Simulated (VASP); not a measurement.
# VN in VASP: single point with PBEsol

Aim: the single point of VN with PBEsol.

All numbers are computed with VASP 6.6.1; they aren't measurements. Logs are shortened: lines on timing, memory, paths and dates and some standing lists are left out, and cuts for length are marked.

## (1) The cell of the first run

The cell holds a slab with vacuum, 8 atoms: a = 2.880 Å, b = 2.880 Å, c = 23.109 Å, α = 90.00°, β = 90.00°, γ = 90.00°.

## (2) Single point, PBEsol

Input file INCAR:

```
ALGO = Normal
DIPOL = 0.5 0.5 0.501
EDIFF = 1E-7
ENCUT = 520
GGA = PS
IDIPOL = 3
ISIF = 2
ISMEAR = 0
LASPH = True
LCHARG = False
LDIPOL = True
LREAL = False
LWAVE = False
NBANDS = 46
NELM = 60
PREC = Accurate
SIGMA = 0.1
```

Input file KPOINTS:

```
k-points
0
Gamma
  10 10 1
```

Input file POSCAR:

```
VN
1.0
    2.8799338672      0.0000000000      0.0000000000
    0.0000000000      2.8799338672      0.0000000000
    0.0000000000      0.0000000000     23.1092623007
V N
4 4
Direct
    0.5000000000      0.5000000000      0.3678178857
    0.0000000000      0.0000000000      0.4559392952
    0.5000000000      0.5000000000      0.5478738217
    0.0000000000      0.0000000000      0.6273241906
    0.0000000000      0.0000000000      0.3678178857
    0.5000000000      0.5000000000      0.4559392952
    0.0000000000      0.0000000000      0.5452791575
    0.5000000000      0.5000000000      0.6384135493
```

Potentials or basis: VASP PAW PBE potentials, release 64 (V_sv, N).

The run is started by

```bash
$ cat potpaw_PBE.64/V_sv/POTCAR potpaw_PBE.64/N/POTCAR > POTCAR
$ mpirun -np 1 vasp_std > vasp.out
```

OUTCAR:

```text
EDIFF = 1E-7
   ENCUT = 520
   GGA = PS
   ISIF = 2
   ISMEAR = 0
   LASPH = True
   LREAL = False
   NELM = 60
   PREC = Accurate

 ion  position               nearest neighbor table
   1  0.500  0.500  0.368-   6 2.04   5 2.04   5 2.04   5 2.04   5 2.04   2 2.88   2 2.88   2 2.88
                             2 2.88
   2  0.000  0.000  0.456-   5 2.04   6 2.04   6 2.04   6 2.04   6 2.04   7 2.06   1 2.88   1 2.88
                             1 2.88   1 2.88
   3  0.500  0.500  0.548-   7 2.04   7 2.04   7 2.04   7 2.04   8 2.09   6 2.12   4 2.74   4 2.74
                             4 2.74   4 2.74
   4  0.000  0.000  0.627-   7 1.90   8 2.05   8 2.05   8 2.05   8 2.05   3 2.74   3 2.74   3 2.74
                             3 2.74
   5  0.000  0.000  0.368-   2 2.04   1 2.04   1 2.04   1 2.04   1 2.04
   6  0.500  0.500  0.456-   1 2.04   2 2.04   2 2.04   2 2.04   2 2.04   3 2.12
   7  0.000  0.000  0.545-   4 1.90   3 2.04   3 2.04   3 2.04   3 2.04   2 2.06
   8  0.500  0.500  0.638-   4 2.05   4 2.05   4 2.05   4 2.05   3 2.09

  LATTYP: Found a simple tetragonal cell.
 ALAT       =     2.8799338672
 C/A-ratio  =     8.0242336687

  Lattice vectors:

 A1 = (   2.8799338672,   0.0000000000,   0.0000000000)
 A2 = (   0.0000000000,   2.8799338672,   0.0000000000)
 A3 = (   0.0000000000,   0.0000000000,  23.1092623007)

Analysis of symmetry for initial positions (statically):
=====================================================================
 Subroutine PRICEL returns:
 Original cell was already a primitive cell.

 Routine SETGRP: Setting up the symmetry group for a
 simple tetragonal supercell.

 Subroutine GETGRP returns: Found  8 space group operations
 (whereof  8 operations were pure point group operations)
 out of a pool of 16 trial point group operations.

The static configuration has the point symmetry C_4v.

Analysis of symmetry for dynamics (positions and initial velocities):
=====================================================================
 Subroutine PRICEL returns:
 Original cell was already a primitive cell.

 Routine SETGRP: Setting up the symmetry group for a
 simple tetragonal supercell.

 Subroutine GETGRP returns: Found  8 space group operations
 (whereof  8 operations were pure point group operations)
 out of a pool of 16 trial point group operations.

The dynamic configuration has the point symmetry C_4v.

 Subroutine INISYM returns: Found  8 space group operations
 (whereof  8 operations are pure point group operations),
 and found     1 'primitive' translations

----------------------------------------------------------------------------------------

                                     Primitive cell

  volume of cell :     191.6687

  direct lattice vectors                    reciprocal lattice vectors
     2.879933867  0.000000000  0.000000000     0.347230196  0.000000000  0.000000000
     0.000000000  2.879933867  0.000000000     0.000000000  0.347230196  0.000000000
     0.000000000  0.000000000 23.109262301     0.000000000  0.000000000  0.043272692

  length of vectors
     2.879933867  2.879933867 23.109262301     0.347230196  0.347230196  0.043272692

  position of ions in fractional coordinates (direct lattice)
     0.500000000  0.500000000  0.367817886
     0.000000000  0.000000000  0.455939295
     0.500000000  0.500000000  0.547873822
     0.000000000  0.000000000  0.627324191
     0.000000000  0.000000000  0.367817886
     0.500000000  0.500000000  0.455939295
     0.000000000  0.000000000  0.545279157
     0.500000000  0.500000000  0.638413549

  ion indices of the primitive-cell ions
   primitive index   ion index
                 1           1
                 2           2
                 3           3
                 4           4
                 5           5
                 6           6
                 7           7
                 8           8

----------------------------------------------------------------------------------------

 KPOINTS: k-points

Automatic generation of k-mesh.
 Grid dimensions read from file:
 generate k-points for:   10   10    1

 Generating k-lattice:

  Cartesian coordinates                     Fractional coordinates (reciprocal lattice)
     0.034723020  0.000000000  0.000000000     0.100000000  0.000000000  0.000000000
     0.000000000  0.034723020  0.000000000     0.000000000  0.100000000  0.000000000
     0.000000000  0.000000000  0.043272692     0.000000000  0.000000000  1.000000000

  Length of vectors
     0.034723020  0.034723020  0.043272692

  Shift w.r.t. Gamma in fractional coordinates (k-lattice)
     0.000000000  0.000000000  0.000000000

 Subroutine IBZKPT returns following result:
 ===========================================

 Found     21 irreducible k-points:

 Following reciprocal coordinates:
            Coordinates               Weight
  0.000000  0.000000  0.000000      1.000000
  0.100000  0.000000  0.000000      4.000000
  0.200000  0.000000  0.000000      4.000000
  0.300000  0.000000  0.000000      4.000000
  0.400000  0.000000  0.000000      4.000000
  0.500000  0.000000  0.000000      2.000000
[... 13 lines left out ...]
  0.500000  0.400000  0.000000      4.000000
  0.500000  0.500000  0.000000      1.000000
   k-points           NKPTS =     21   k-points in BZ     NKDIM =     21   number of bands    NBANDS=     46
   number of dos      NEDOS =    301   number of ions     NIONS =      8
   total plane-waves  NPLWV = 103680
   dimension x,y,z NGX =    24 NGY =   24 NGZ =  180
   dimension x,y,z NGXF=    48 NGYF=   48 NGZF=  360
   ions per type =               4   4
   NGX,Y,Z   is equivalent  to a cutoff of  13.85, 13.85, 12.95 a.u.
   NGXF,Y,Z  is equivalent  to a cutoff of  27.71, 27.71, 25.90 a.u.
 SYSTEM =  unknown system
   PREC   = accura    normal or accurate (medium, high low for compatibility)
   ISTART =      0    job   : 0-new  1-cont  2-samecut
   ICHARG =      2    charge: 1-file 2-atom 10-const
   ISPIN  =      1    spin polarized calculation?
   LNONCOLLINEAR =      F non collinear calculations
   LSORBIT =      F    spin-orbit coupling
   LASPH  =      T    aspherical Exc in radial PAW
   ENCUT  =  520.0 eV  38.22 Ry    6.18 a.u.   5.35  5.35 42.97*2*pi/ulx,y,z
   NELM   =     60;   NELMIN=  2; NELMDL= -5     # of ELM steps
   EDIFF  = 0.1E-06   stopping-criterion for ELM
   LREAL  =      F    real-space projection
   EDIFFG = 0.1E-05   stopping-criterion for IOM
   NSW    =      0    number of steps for IOM
   IBRION =     -1    ionic relax: 0-MD 1-quasi-New 2-CG
   NFREE  =      0    steps in history (QN), initial steepest desc. (CG)
   ISIF   =      2    stress and relaxation
   ISYM   =      2    0-nonsym 1-usesym 2-fastsym
   POTIM  = 0.5000    time-step for ionic-motion
   TEBEG  =    0.0;   TEEND  =   0.0 temperature during run
   PSTRESS=    0.0 pullay stress
   NELECT =      72.0000    total number of electrons
   NUPDOWN=      -1.0000    fix difference up-down
   EMIN   =  10.00;   EMAX   =-10.00  energy-range for DOS
   EFERMI =   0.00;   METHOD = LEGACY
   ISMEAR =     0;   SIGMA  =   0.10  broadening in eV -4-tet -1-fermi 0-gaus
   EFERMI_NEDOS =   21; number of points for ismear=-14 and -15
   IALGO  =     38    algorithm
   IMIX   =      4    mixing-type and parameters
     AMIX     =   0.40;   BMIX     =  1.00
     AMIX_MAG =   1.60;   BMIX_MAG =  1.00
  volume/ion in A,a.u.               =      23.96       161.68
  Fermi-wavevector in a.u.,A,eV,Ry     =   1.181232  2.232205 18.984340  1.395310
  Thomas-Fermi vector in A             =   2.317510
   LORBIT       =      0    0 simple, 1 ext, 2 COOP (PROOUT), +10 PAW based schemes
   GGA     = PS    functional components
   LHFCALC =     F    Hartree Fock is set to
   AEXX    =    0.0000 exact exchange contribution
   IVDW    =     0    specifies the selected vdW correction
   LEPSILON=     F    determine dielectric tensor
   LRPA    =     F    only Hartree local field effects (RPA)
 non-spin polarized calculation
 Gauss-broadening in eV      SIGMA  =   0.10
  energy-cutoff  :      520.00
  volume of cell :      191.67
 maximum number of plane-waves:      5219
 NGX is ok and might be reduce to    24
   NGX = 11   NGY = 11   NGZ = 85

 dipolmoment           0.000000      0.000000     -0.155915 electrons x Angstroem

 number of electron      71.9999982 magnetization

 dipolmoment           0.000000      0.000000      0.017147 electrons x Angstroem

 Free energy of the ion-electron system (eV)
  ---------------------------------------------------
  ext. energy  EPLUGINS =         0.00000000
  ---------------------------------------------------
  free energy    TOTEN  =       -81.02004383 eV

  energy without entropy =      -80.99042023  energy(sigma->0) =      -81.00523203

 E-fermi :   1.9176     XC(G=0):  -5.7653

 val. band max:        1.8888081934   @ k =   0.2000   0.1000   0.0000
 cond. band min:       1.9472005328   @ k =   0.3000   0.2000   0.0000
 fundamental gap:      0.0583923394
 Fermi energy:         1.9176326411

 k-point     1 :       0.0000    0.0000    0.0000
  band No.  band energies     occupation
      1     -63.1319      2.00000
      2     -63.0787      2.00000
      3     -63.0544      2.00000
      4     -62.9530      2.00000
      5     -37.2290      2.00000
      6     -37.1182      2.00000
[... 38 lines left out ...]
     45       2.5667      0.00000
     46       3.2214      0.00000

 k-point     2 :       0.1000    0.0000    0.0000
  band No.  band energies     occupation
      1     -63.1276      2.00000
      2     -63.0741      2.00000
      3     -63.0527      2.00000
      4     -62.9524      2.00000
      5     -37.2237      2.00000
      6     -37.1396      2.00000
[... 923 lines left out ...]
 k-point    21 :       0.5000    0.5000    0.0000
  band No.  band energies     occupation
      1     -63.0557      2.00000
      2     -63.0116      2.00000
      3     -62.9951      2.00000
      4     -62.9235      2.00000
      5     -37.3286      2.00000
      6     -37.3286      2.00000
[... 38 lines left out ...]
     45       3.6768      0.00000
     46       3.6768      0.00000

------------------------ aborting loop because EDIFF is reached ----------------------------------------

 vacuum level on the upper side and lower side of the slab       (xc-potential included)         0.080        -0.297

  FORCE on cell =-STRESS in cart. coord.  units (eV):
  Direction    XX          YY          ZZ          XY          YZ          ZX
  --------------------------------------------------------------------------------------
  -------------------------------------------------------------------------------------
  Total       -6.8022528     -6.8022528     -2.3061932      0.0000000     -0.0000000      0.0000000
  in kB      -56.8607044    -56.8607044    -19.2776977      0.0000000     -0.0000000      0.0000000
  external PRESSURE =     -44.3330355 kB  Pullay stress =       0.0000000 kB

 VOLUME and BASIS-vectors are now :
 -----------------------------------------------------------------------------
  energy-cutoff  :      520.00
  volume of cell :      191.67
      direct lattice vectors                 reciprocal lattice vectors
     2.879933867  0.000000000  0.000000000     0.347230196  0.000000000  0.000000000
     0.000000000  2.879933867  0.000000000     0.000000000  0.347230196  0.000000000
     0.000000000  0.000000000 23.109262301     0.000000000  0.000000000  0.043272692

 POSITION                                       TOTAL-FORCE (eV/Angst)
 -----------------------------------------------------------------------------------
      1.43997      1.43997      8.50000        -0.000000     -0.000000      2.535680
      0.00000      0.00000     10.53642        -0.000000      0.000000     -0.679922
      1.43997      1.43997     12.66096        -0.000000      0.000000     -0.030377
      0.00000      0.00000     14.49700         0.000000      0.000000      0.053583
      0.00000      0.00000      8.50000        -0.000000      0.000000     -1.320969
      1.43997      1.43997     10.53642        -0.000000      0.000000     -0.582890
      0.00000      0.00000     12.60100        -0.000000      0.000000      0.005374
      1.43997      1.43997     14.75327         0.000000      0.000000      0.019521
 -----------------------------------------------------------------------------------
    total drift:                                0.000000     -0.000000      0.000540

  FREE ENERGIE OF THE ION-ELECTRON SYSTEM (eV)
  ---------------------------------------------------
  free  energy   TOTEN  =       -81.0200438306 eV

  energy  without entropy=      -80.9904202296  energy(sigma->0) =      -81.00523203

 vacuum level on the upper side and lower side of the slab         5.753         5.366
```

Run time: 18 min. Hardware: 1 thread of AMD EPYC, shared host; peak memory 0.35 GiB.

Results:

* Free energy: -81.0200 eV
* Largest force: 2.536 eV/Å
* Band gap on the k mesh: zero (bands 36 and 37 overlap by 1.37 eV)

Forces on the atoms (eV/Å):
```
V    0.000  0.000  2.536
V    0.000  0.000 -0.680
V    0.000  0.000 -0.030
V    0.000  0.000  0.054
N    0.000  0.000 -1.321
N    0.000  0.000 -0.583
N    0.000  0.000  0.005
N    0.000  0.000  0.020
```

Caveat: the PAW data sets were made with another functional, which shifts forces and pressure a little; the run has no spin polarisation.
